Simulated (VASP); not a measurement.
# WSe2 in VASP: notebook

WSe2 is run at these levels: r2SCAN, PBE, LDA; tasks: single point.

All numbers are computed with VASP 6.6.1; they aren't measurements. Logs are shortened: lines on timing, memory, paths and dates and some standing lists are left out, and cuts for length are marked.

## 1. The cell of the first run

The cell holds a slab with vacuum, 3 atoms: a = 3.314 Å, b = 3.314 Å, c = 31.238 Å, α = 90.00°, β = 90.00°, γ = 120.00°.

## 2. Single point, r2SCAN

Contents of POSCAR:

```
WSe2
1.0
    3.3144224330      0.0000000000      0.0000000000
   -1.6572112165      2.8703740259      0.0000000000
    0.0000000000      0.0000000000     31.2377754424
W Se
1 2
Direct
    0.3333333333      0.6666666667      0.2881127056
    0.6666666667      0.3333333333      0.3412818168
    0.6666666667      0.3333333333      0.2349435944
```

Contents of INCAR.step1:

```
SYSTEM = WSe2
  PREC = Accurate
  ENCUT = 520
  ISMEAR = 0
  SIGMA = 0.01
  LREAL = .FALSE.
  LASPH = .TRUE.
  NELM = 100
  LDIPOL = .TRUE.
  IDIPOL = 3
  DIPOL = 0.5 0.5 0.288
  NBANDS = 20
  GGA = PE
  ALGO = Normal
  EDIFF = 1E-4
  LWAVE = .TRUE.
  LCHARG = .FALSE.
```

Contents of INCAR.step2:

```
SYSTEM = WSe2
  PREC = Accurate
  ENCUT = 520
  EDIFF = 1E-7
  ISMEAR = 0
  SIGMA = 0.01
  LREAL = .FALSE.
  LASPH = .TRUE.
  NELM = 100
  ALGO = Normal
  ISIF = 2
  LWAVE = .FALSE.
  LCHARG = .FALSE.
  LDIPOL = .TRUE.
  IDIPOL = 3
  DIPOL = 0.5 0.5 0.288
  METAGGA = R2SCAN
  LMIXTAU = .TRUE.
  NBANDS = 20
  ISTART = 1
```

Contents of KPOINTS:

```
regular mesh
0
G
  6 6 1
  0 0 0
```

Potentials or basis: VASP PAW PBE potentials, release 64 (W_sv, Se).

Launch:

```bash
cat potpaw_PBE.64/W_sv/POTCAR potpaw_PBE.64/Se/POTCAR > POTCAR
cp INCAR.step1 INCAR
mpirun -np 1 vasp_std > vasp.out
cp INCAR.step2 INCAR
mpirun -np 1 vasp_std > vasp.out
```

OUTCAR:

```text
SYSTEM = WSe2
   PREC = Accurate
   ENCUT = 520
   EDIFF = 1E-7
   ISMEAR = 0
   LREAL = .FALSE.
   LASPH = .TRUE.
   NELM = 100
   ISIF = 2
   METAGGA = R2SCAN
   ISTART = 1

 ion  position               nearest neighbor table
   1  0.333  0.667  0.288-   2 2.53   3 2.53   2 2.53   3 2.53   2 2.53   3 2.53
   2  0.667  0.333  0.341-   1 2.53   1 2.53   1 2.53
   3  0.667  0.333  0.235-   1 2.53   1 2.53   1 2.53

  LATTYP: Found a hexagonal cell.
 ALAT       =     3.3144224330
 C/A-ratio  =     9.4248020806

  Lattice vectors:

 A1 = (   3.3144224330,   0.0000000000,   0.0000000000)
 A2 = (  -1.6572112165,   2.8703740259,   0.0000000000)
 A3 = (   0.0000000000,   0.0000000000,  31.2377754424)

Analysis of symmetry for initial positions (statically):
=====================================================================
 Subroutine PRICEL returns:
 Original cell was already a primitive cell.

 Routine SETGRP: Setting up the symmetry group for a
 hexagonal supercell.

 Subroutine GETGRP returns: Found 12 space group operations
 (whereof  6 operations were pure point group operations)
 out of a pool of 24 trial point group operations.

The static configuration has the point symmetry C_3v.
 The point group associated with its full space group is D_3h.

Analysis of symmetry for dynamics (positions and initial velocities):
=====================================================================
 Subroutine PRICEL returns:
 Original cell was already a primitive cell.

 Routine SETGRP: Setting up the symmetry group for a
 hexagonal supercell.

 Subroutine GETGRP returns: Found 12 space group operations
 (whereof  6 operations were pure point group operations)
 out of a pool of 24 trial point group operations.

The dynamic configuration has the point symmetry C_3v.
 The point group associated with its full space group is D_3h.

 Subroutine INISYM returns: Found 12 space group operations
 (whereof  6 operations are pure point group operations),
 and found     1 'primitive' translations

----------------------------------------------------------------------------------------

                                     Primitive cell

  volume of cell :     297.1847

  direct lattice vectors                    reciprocal lattice vectors
     3.314422433  0.000000000  0.000000000     0.301711692  0.174193327  0.000000000
    -1.657211216  2.870374026  0.000000000     0.000000000  0.348386653  0.000000000
     0.000000000  0.000000000 31.237775442     0.000000000  0.000000000  0.032012523

  length of vectors
     3.314422433  3.314422433 31.237775442     0.348386653  0.348386653  0.032012523

  position of ions in fractional coordinates (direct lattice)
     0.333333333  0.666666667  0.288112706
     0.666666667  0.333333333  0.341281817
     0.666666667  0.333333333  0.234943594

  ion indices of the primitive-cell ions
   primitive index   ion index
                 1           1
                 2           2
                 3           3

----------------------------------------------------------------------------------------

 KPOINTS: regular mesh

Automatic generation of k-mesh.
 Grid dimensions read from file:
 generate k-points for:    6    6    1

 Generating k-lattice:

  Cartesian coordinates                     Fractional coordinates (reciprocal lattice)
     0.050285282  0.029032221  0.000000000     0.166666667  0.000000000  0.000000000
     0.000000000  0.058064442  0.000000000     0.000000000  0.166666667  0.000000000
     0.000000000  0.000000000  0.032012523     0.000000000  0.000000000  1.000000000

  Length of vectors
     0.058064442  0.058064442  0.032012523

  Shift w.r.t. Gamma in fractional coordinates (k-lattice)
     0.000000000  0.000000000  0.000000000

 Subroutine IBZKPT returns following result:
 ===========================================

 Found      7 irreducible k-points:

 Following reciprocal coordinates:
            Coordinates               Weight
  0.000000  0.000000  0.000000      1.000000
  0.166667  0.000000  0.000000      6.000000
  0.333333  0.000000  0.000000      6.000000
  0.500000  0.000000  0.000000      3.000000
  0.166667  0.166667  0.000000      6.000000
  0.333333  0.166667  0.000000     12.000000
  0.333333  0.333333  0.000000      2.000000
   k-points           NKPTS =      7   k-points in BZ     NKDIM =      7   number of bands    NBANDS=     20
   number of dos      NEDOS =    301   number of ions     NIONS =      3
   total plane-waves  NPLWV = 188160
   dimension x,y,z NGX =    28 NGY =   28 NGZ =  240
   dimension x,y,z NGXF=    56 NGYF=   56 NGZF=  480
   ions per type =               1   2
   NGX,Y,Z   is equivalent  to a cutoff of  14.04, 14.04, 12.77 a.u.
   NGXF,Y,Z  is equivalent  to a cutoff of  28.09, 28.09, 25.55 a.u.
 SYSTEM =  WSe2
   PREC   = accura    normal or accurate (medium, high low for compatibility)
   ISTART =      1    job   : 0-new  1-cont  2-samecut
   ICHARG =      0    charge: 1-file 2-atom 10-const
   ISPIN  =      1    spin polarized calculation?
   LNONCOLLINEAR =      F non collinear calculations
   LSORBIT =      F    spin-orbit coupling
   LASPH  =      T    aspherical Exc in radial PAW
   ENCUT  =  520.0 eV  38.22 Ry    6.18 a.u.   6.16  6.16 58.08*2*pi/ulx,y,z
   NELM   =    100;   NELMIN=  2; NELMDL=  0     # of ELM steps
   EDIFF  = 0.1E-06   stopping-criterion for ELM
   LREAL  =      F    real-space projection
   EDIFFG = 0.1E-05   stopping-criterion for IOM
   NSW    =      0    number of steps for IOM
   IBRION =     -1    ionic relax: 0-MD 1-quasi-New 2-CG
   NFREE  =      0    steps in history (QN), initial steepest desc. (CG)
   ISIF   =      2    stress and relaxation
   ISYM   =      2    0-nonsym 1-usesym 2-fastsym
   POTIM  = 0.5000    time-step for ionic-motion
   TEBEG  =    0.0;   TEEND  =   0.0 temperature during run
   PSTRESS=    0.0 pullay stress
   NELECT =      26.0000    total number of electrons
   NUPDOWN=      -1.0000    fix difference up-down
   EMIN   =  10.00;   EMAX   =-10.00  energy-range for DOS
   EFERMI =   0.00;   METHOD = LEGACY
   ISMEAR =     0;   SIGMA  =   0.01  broadening in eV -4-tet -1-fermi 0-gaus
   EFERMI_NEDOS =   21; number of points for ismear=-14 and -15
   IALGO  =     38    algorithm
   IMIX   =      4    mixing-type and parameters
     AMIX     =   0.40;   BMIX     =  1.00
     AMIX_MAG =   1.60;   BMIX_MAG =  1.00
  volume/ion in A,a.u.               =      99.06       668.50
  Fermi-wavevector in a.u.,A,eV,Ry     =   0.726759  1.373376  7.186308  0.528179
  Thomas-Fermi vector in A             =   1.817813
   LORBIT       =      0    0 simple, 1 ext, 2 COOP (PROOUT), +10 PAW based schemes
   METAGGA = R2SCAN    functional components
   LHFCALC =     F    Hartree Fock is set to
   AEXX    =    0.0000 exact exchange contribution
   IVDW    =     0    specifies the selected vdW correction
   LEPSILON=     F    determine dielectric tensor
   LRPA    =     F    only Hartree local field effects (RPA)
 non-spin polarized calculation
 Gauss-broadening in eV      SIGMA  =   0.01
  energy-cutoff  :      520.00
  volume of cell :      297.18
 maximum number of plane-waves:      8036
 NGX is ok and might be reduce to    28
   NGX = 13   NGY = 13   NGZ =117

 dipolmoment           0.000000      0.000000     -0.000000 electrons x Angstroem

 number of electron      26.0000000 magnetization

 dipolmoment           0.000000      0.000000      0.000000 electrons x Angstroem

 Free energy of the ion-electron system (eV)
  ---------------------------------------------------
  ext. energy  EPLUGINS =         0.00000000
  ---------------------------------------------------
  free energy    TOTEN  =       -81.74825911 eV

  energy without entropy =      -81.74825911  energy(sigma->0) =      -81.74825911

 E-fermi :  -2.8299     XC(G=0):  -2.5770

 val. band max:       -3.0564000193   @ k =   0.3333   0.3333   0.0000
 cond. band min:      -1.4155089779   @ k =   0.3333   0.3333   0.0000
 fundamental gap:      1.6408910414
 Fermi energy:        -2.8298576604

 k-point     1 :       0.0000    0.0000    0.0000
  band No.  band energies     occupation
      1     -79.0603      2.00000
      2     -42.6409      2.00000
      3     -42.5352      2.00000
      4     -42.5352      2.00000
      5     -18.4546      2.00000
      6     -17.0882      2.00000
[... 12 lines left out ...]
     19       2.2520      0.00000
     20       2.3430      0.00000

 k-point     2 :       0.1667    0.0000    0.0000
  band No.  band energies     occupation
      1     -79.0576      2.00000
      2     -42.6295      2.00000
      3     -42.5937      2.00000
      4     -42.5489      2.00000
      5     -18.0425      2.00000
      6     -16.8895      2.00000
[... 12 lines left out ...]
     19       2.7680      0.00000
     20       2.9093      0.00000

 k-point     3 :       0.3333    0.0000    0.0000
  band No.  band energies     occupation
      1     -79.0523      2.00000
      2     -42.7089      2.00000
      3     -42.6066      2.00000
      4     -42.5762      2.00000
      5     -17.0605      2.00000
      6     -16.4284      2.00000
[... 12 lines left out ...]
     19       4.0337      0.00000
     20       4.1542      0.00000

 k-point     4 :       0.5000    0.0000    0.0000
  band No.  band energies     occupation
      1     -79.0496      2.00000
      2     -42.7656      2.00000
      3     -42.5951      2.00000
      4     -42.5898      2.00000
      5     -16.4326      2.00000
      6     -16.1527      2.00000
[... 12 lines left out ...]
     19       4.6017      0.00000
     20       4.6989      0.00000

 k-point     5 :       0.1667    0.1667    0.0000
  band No.  band energies     occupation
      1     -79.0536      2.00000
      2     -42.6695      2.00000
      3     -42.6123      2.00000
      4     -42.5804      2.00000
      5     -17.3362      2.00000
      6     -16.5522      2.00000
[... 12 lines left out ...]
     19       3.7597      0.00000
     20       3.9173      0.00000

 k-point     6 :       0.3333    0.1667    0.0000
  band No.  band energies     occupation
      1     -79.0496      2.00000
      2     -42.7368      2.00000
      3     -42.6194      2.00000
      4     -42.5951      2.00000
      5     -16.4608      2.00000
      6     -16.1468      2.00000
[... 12 lines left out ...]
     19       5.0685      0.00000
     20       5.3605      0.00000

 k-point     7 :       0.3333    0.3333    0.0000
  band No.  band energies     occupation
      1     -79.0483      2.00000
      2     -42.7083      2.00000
      3     -42.6837      2.00000
      4     -42.5894      2.00000
      5     -16.1365      2.00000
      6     -15.9840      2.00000
[... 12 lines left out ...]
     19       3.7076      0.00000
     20       6.2802      0.00000

------------------------ aborting loop because EDIFF is reached ----------------------------------------

 vacuum level on the upper side and lower side of the slab       (xc-potential included)        -0.003        -0.002

  FORCE on cell =-STRESS in cart. coord.  units (eV):
  Direction    XX          YY          ZZ          XY          YZ          ZX
  --------------------------------------------------------------------------------------
  -------------------------------------------------------------------------------------
  Total        0.1163456      0.1163456      0.1513310      0.0000000      0.0000000     -0.0000000
  in kB        0.6272403      0.6272403      0.8158533      0.0000000      0.0000000     -0.0000000
  external PRESSURE =       0.6901113 kB  Pullay stress =       0.0000000 kB

 VOLUME and BASIS-vectors are now :
 -----------------------------------------------------------------------------
  energy-cutoff  :      520.00
  volume of cell :      297.18
      direct lattice vectors                 reciprocal lattice vectors
     3.314422433  0.000000000  0.000000000     0.301711692  0.174193327  0.000000000
    -1.657211216  2.870374026  0.000000000     0.000000000  0.348386653  0.000000000
     0.000000000  0.000000000 31.237775442     0.000000000  0.000000000  0.032012523

 POSITION                                       TOTAL-FORCE (eV/Angst)
 -----------------------------------------------------------------------------------
     -0.00000      1.91358      9.00000        -0.000000      0.000000     -0.000000
      1.65721      0.95679     10.66088        -0.000000      0.000000      0.049196
      1.65721      0.95679      7.33912         0.000000      0.000000     -0.049196
 -----------------------------------------------------------------------------------
    total drift:                                0.000000     -0.000000      0.000044

  FREE ENERGIE OF THE ION-ELECTRON SYSTEM (eV)
  ---------------------------------------------------
  free  energy   TOTEN  =       -81.7482591135 eV

  energy  without entropy=      -81.7482591135  energy(sigma->0) =      -81.74825911

 vacuum level on the upper side and lower side of the slab         2.264         2.265
```

It took 3.4 min on 1 thread of Intel Xeon 6975P-C (Granite Rapids), shared host; peak memory 0.51 GiB.

What came out:

```
Free energy            : -81.7483 eV
Largest force          : 0.049 eV/Å
Band gap on the k mesh : 1.64 eV
```

Forces in eV/Å, atoms in the order of the input:
```
W    0.000  0.000  0.000
Se   0.000  0.000  0.049
Se   0.000  0.000 -0.049
```

Levels at points of the mesh, in eV from the valence-band top:
| k point | band 9 | band 10 | band 11 | band 12 | band 13 | band 14 | band 15 | band 16 | band 17 | band 18 |
| --- | --- | --- | --- | --- | --- | --- | --- | --- | --- | --- |
| (0.00, 0.00, 0.00) | -2.55 | -2.23 | -1.39 | -1.39 | -0.26 | 3.09 | 3.09 | 3.27 | 3.27 | 4.91 |
| (0.50, 0.00, 0.00) | -4.37 | -3.20 | -2.23 | -1.10 | -1.03 | 2.50 | 2.90 | 4.06 | 4.65 | 4.81 |

Caveat: the PAW data sets were made with another functional, which shifts forces and pressure a little; spin-orbit coupling is left out, which moves the levels of the heavy elements.

## 3. Single point, r2SCAN

POSCAR is that of step 2.

Contents of INCAR.step1:

```
  PREC = Accurate
  ENCUT = 520
  ISMEAR = 0
  SIGMA = 0.01
  LREAL = F
  LASPH = T
  NELM = 60
  LDIPOL = T
  IDIPOL = 3
  DIPOL = 0.5 0.5 0.288
  NBANDS = 20
  GGA = PE
  ALGO = Normal
  EDIFF = 1E-4
  LWAVE = T
  LCHARG = F
```

Contents of INCAR.step2:

```
  PREC = Accurate
  ENCUT = 520
  EDIFF = 1E-6
  ISMEAR = 0
  SIGMA = 0.01
  LREAL = F
  LASPH = T
  NELM = 60
  ALGO = Normal
  ISIF = 2
  LWAVE = F
  LCHARG = F
  LDIPOL = T
  IDIPOL = 3
  DIPOL = 0.5 0.5 0.288
  METAGGA = R2SCAN
  LMIXTAU = T
  NBANDS = 20
  ISTART = 1
```

Contents of KPOINTS:

```
Automatic mesh
0
Gamma
  6 6 1
```

Potentials or basis: VASP PAW PBE potentials, release 64 (W_sv, Se).

Launch:

```bash
cat potpaw_PBE.64/W_sv/POTCAR potpaw_PBE.64/Se/POTCAR > POTCAR
cp INCAR.step1 INCAR
mpirun -np 1 vasp_std > vasp.out
cp INCAR.step2 INCAR
mpirun -np 1 vasp_std > vasp.out
```

Run time: 3.2 min. Hardware: 1 thread of Intel Xeon 6975P-C (Granite Rapids), shared host; peak memory 0.5 GiB.

The run converged. Its results:

* Free energy: -81.7483 eV
* Largest force: 0.049 eV/Å
* Band gap on the k mesh: 1.64 eV

Forces on the atoms (eV/Å):
```
W    0.000  0.000  0.000
Se   0.000  0.000  0.049
Se   0.000  0.000 -0.049
```

Levels at points of the mesh, in eV from the valence-band top:
```csv
k point,band 10,band 11,band 12,band 13,band 14,band 15,band 16,band 17
"(0.00, 0.00, 0.00)",-2.23,-1.39,-1.39,-0.26,3.09,3.09,3.27,3.27
"(0.50, 0.00, 0.00)",-3.20,-2.23,-1.10,-1.03,2.50,2.90,4.06,4.65
```

Caveat: the PAW data sets were made with another functional, which shifts forces and pressure a little; spin-orbit coupling is left out, which moves the levels of the heavy elements.

## 4. Single point, PBE

Contents of INCAR:

```
PREC = Accurate
ENCUT = 520
EDIFF = 1E-7
ISMEAR = 0
SIGMA = 0.01
LREAL = False
LASPH = True
NELM = 80
ALGO = Normal
ISIF = 2
LWAVE = False
LCHARG = False
LDIPOL = True
IDIPOL = 3
DIPOL = 0.5 0.5 0.288
GGA = PE
NBANDS = 20
```

Contents of KPOINTS:

```
regular mesh
0
Gamma
  12 12 1
```

POSCAR is that of step 3.

Launch:

```bash
cat potpaw_PBE.64/W_sv/POTCAR potpaw_PBE.64/Se/POTCAR > POTCAR
mpirun -np 1 vasp_std > vasp.out
```

Wall time 2.8 min (1 thread of Intel Xeon 6975P-C (Granite Rapids), shared host); peak memory 0.48 GiB.

It converged, with:

| Item | Value |
| --- | --- |
| Free energy | -21.6147 eV |
| Largest force | 0.387 eV/Å |
| Band gap on the k mesh | 1.53 eV |

Forces in eV/Å, atoms in the order of the input:
```
W    0.000  0.000  0.000
Se   0.000  0.000  0.387
Se   0.000  0.000 -0.387
```

Levels at points of the mesh, in eV from the valence-band top:
```
           k point  band 9  band 10  band 11  band 12  band 13  band 14  band 15  band 16  band 17  band 18
(0.00, 0.00, 0.00)   -2.41    -2.10    -1.28    -1.28    -0.27     2.94     2.94     3.15     3.15     4.27
(0.50, 0.00, 0.00)   -4.18    -3.02    -2.08    -0.97    -0.97     2.36     2.75     3.74     4.39     4.45
```

Caveat: spin-orbit coupling is left out, which moves the levels of the heavy elements.

## 5. Single point, LDA

Contents of INCAR:

```
SYSTEM = WSe2
  PREC = Accurate
  ENCUT = 520
  EDIFF = 1E-6
  ISMEAR = 0
  SIGMA = 0.01
  LREAL = .False.
  LASPH = .True.
  NELM = 80
  ALGO = Normal
  ISIF = 2
  LWAVE = .False.
  LCHARG = .True.
  LDIPOL = .True.
  IDIPOL = 3
  DIPOL = 0.5 0.5 0.288
  LELF = .True.
  LVHAR = .True.
  LVACPOTAV = .True.
  NBANDS = 20
```

Contents of KPOINTS:

```
regular mesh
0
Gamma
  12 12 1
  0 0 0
```

POSCAR is that of step 4.

Potentials or basis: VASP PAW LDA potentials, release 64 (W_sv, Se).

Launch:

```bash
cat potpaw_LDA.64/W_sv/POTCAR potpaw_LDA.64/Se/POTCAR > POTCAR
mpirun -np 1 vasp_std > vasp.out
```

Wall time 2.1 min (1 thread of Intel Xeon 6975P-C (Granite Rapids), shared host); peak memory 0.39 GiB.

Results (log left out):

```
Free energy            : -24.0889 eV
Largest force          : 0.283 eV/Å
Band gap on the k mesh : 1.52 eV
```

Forces in eV/Å, atoms in the order of the input:
```
W    0.000  0.000  0.000
Se   0.000  0.000 -0.283
Se   0.000  0.000  0.283
```

Levels at points of the mesh, in eV from the valence-band top:
| k point | band 10 | band 11 | band 12 | band 13 | band 14 | band 15 | band 16 | band 17 |
| --- | --- | --- | --- | --- | --- | --- | --- | --- |
| (0.00, 0.00, 0.00) | -2.06 | -1.26 | -1.26 | -0.26 | 2.95 | 2.95 | 3.16 | 3.16 |
| (0.50, 0.00, 0.00) | -3.00 | -2.03 | -0.92 | -0.92 | 2.34 | 2.73 | 3.71 | 4.37 |

Caveat: spin-orbit coupling is left out, which moves the levels of the heavy elements.

## 6. Summary

| level | potentials or basis | k mesh | gap on the mesh (eV) | largest force (eV/Å) |
| --- | --- | --- | --- | --- |
| r2SCAN | VASP PAW PBE potentials, release 64 (W_sv, Se) | 6 × 6 × 1 | 1.64 | 0.05 |
| PBE | VASP PAW PBE potentials, release 64 (W_sv, Se) | 12 × 12 × 1 | 1.53 | 0.39 |
| LDA | VASP PAW LDA potentials, release 64 (W_sv, Se) | 12 × 12 × 1 | 1.52 | 0.28 |

Alike in all rows: task single point; no spin polarisation; cell as given; cutoff (eV) 520; smearing gaussian 0.01 eV.

Caveats: spin-orbit coupling is left out, which moves the levels of the heavy elements; the PAW data sets were made with another functional, which shifts forces and pressure a little (at least some runs).

Total energies depend on the potentials used, so only differences within one code and one set of settings carry meaning.
